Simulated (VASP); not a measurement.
A run of VASP 6.6.1 is set up as follows.

File INCAR:

```
SYSTEM = MoSe3
ALGO = Normal ; EDIFF = 1E-6
ENCUT = 500 ; GGA = PE
GGA_COMPAT = .False. ; ISIF = 2
ISMEAR = 0 ; ISPIN = 2
LASPH = .True. ; LCHARG = .True.
LELF = .True. ; LMAXMIX = 4
LORBIT = 11 ; LREAL = .False.
LVHAR = .True. ; LWAVE = .False.
MAGMOM = 1 0 0 0 ; NBANDS = 28
NELM = 200 ; PREC = Accurate
SIGMA = 0.15
```

File KPOINTS:

```
k-points
0
Gamma
  4 4 3
  0 0 0
```

File POSCAR:

```
MoSe3
1.0
    5.0867039999      0.0000000000      0.0000000000
   -2.5433520000      4.4052148855      0.0000000000
    0.0000000000      0.0000000000      4.9539157529
Mo Se
1 3
Direct
    0.0000000000      0.0000000000      0.0000000000
    0.0000000000      0.0000000000      0.5000000000
    0.3333333333      0.6666666667      0.5000000000
    0.6666666667      0.3333333333      0.5000000000
```

Potentials or basis: VASP PAW PBE potentials, release 64 (Mo_sv, Se).

Launch:

```sh
$ cat potpaw_PBE.64/Mo_sv/POTCAR potpaw_PBE.64/Se/POTCAR > POTCAR
$ mpirun -np 1 vasp_std > vasp.out
```

Question: Predict the site moments.

Answer: Mo +3.35; Se -0.13, +0.07 (each value once) μB.

Question: What does it give for the net moment?

Answer: 4.14 μB per cell.

Question: What does it give for the pressure?

Answer: 0.4 GPa.

Stress tensor (GPa, compression positive):
```
0.47 0.00 0.00
0.00 0.47 0.00
0.00 0.00 0.14
```

Caveat: the k points lie up to 0.42 Å⁻¹ apart.

Time and hardware: the PBE single point behind this (4 atoms in its input) took 76 s (wall time) on one MPI rank of Intel Xeon 8481C. The host was shared with other jobs.
